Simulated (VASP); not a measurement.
A run of VASP 6.6.1:

INCAR

```
SYSTEM = Ta
ALGO = Normal
EDIFF = 1E-6
ENCUT = 520
GGA = PE
ISIF = 2
ISMEAR = -1
LASPH = .TRUE.
LCHARG = .FALSE.
LREAL = .FALSE.
LWAVE = .FALSE.
NBANDS = 18
NELM = 60
PREC = Accurate
SIGMA = 0.03
```

KPOINTS

```
k-points
0
G
  9 9 9
  0 0 0
```

File POSCAR:

```
Ta
1.0
    0.0000000000      3.0015388741      3.0015388741
    3.0015388741      0.0000000000      3.0015388741
    3.0015388741      3.0015388741      0.0000000000
Ta
2
Direct
    0.0000000000      0.0000000000      0.0000000000
    0.2500000000      0.2500000000      0.2500000000
```

Potentials or basis: VASP PAW PBE potentials, release 64 (Ta_pv).

Launch:

```console
$ cat potpaw_PBE.64/Ta_pv/POTCAR > POTCAR
$ mpirun -np 1 vasp_std > vasp.out
```

Hardware: 1 thread of Intel Xeon 8259CL, on a shared host.

Q: Estimate the wall time of this run.

A: Wall time 34 s on 1 thread of Intel Xeon 8259CL, on a shared host, peak memory 0.18 GiB. Counts: scf iterations 11, k points 35.
